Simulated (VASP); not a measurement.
Input of a VASP 6.6.1 run:

File INCAR:

```
SYSTEM = Si4N
  PREC = Accurate
  ENCUT = 600
  EDIFF = 1E-6
  ISMEAR = 0
  SIGMA = 0.2
  LREAL = .FALSE.
  LASPH = .TRUE.
  NELM = 120
  ALGO = Normal
  ISIF = 2
  LWAVE = .FALSE.
  LCHARG = .FALSE.
  GGA = PE
  NBANDS = 18
  GGA_COMPAT = .FALSE.
```

Contents of KPOINTS:

```
regular mesh
0
G
  5 5 5
  0 0 0
```

File POSCAR:

```
Si4N
1.0
   -1.8769001271      1.8769001271      4.9335547149
    1.8769001271     -1.8769001271      4.9335547149
    1.8769001271      1.8769001271     -4.9335547149
Si N
4 1
Direct
    0.7500000000      0.2500000000      0.5000000000
    0.2500000000      0.7500000000      0.5000000000
    0.5000000000      0.0000000000      0.5000000000
    0.0000000000      0.5000000000      0.5000000000
    0.5000000000      0.5000000000      0.0000000000
```

Potentials or basis: VASP PAW PBE potentials, release 64 (Si, N).

Command:

```bash
$ cat potpaw_PBE.64/Si/POTCAR potpaw_PBE.64/N/POTCAR > POTCAR
$ mpirun -np 1 vasp_std > vasp.out
```

Task: Predict the pressure.

Result: 0.0 GPa.

Task: What does it give for the band gap on the k mesh?

Result: Zero (an odd number of electrons rules out a gap without spin polarisation).

Caveat: an odd number of electrons without spin polarisation forces a metal; a magnetic or distorted state may lie lower.

The PBE single point behind this (5 atoms in its input) needed 2.3 min of wall time on one MPI rank of Intel Xeon (Emerald Rapids). The host was shared, so the time is rough.
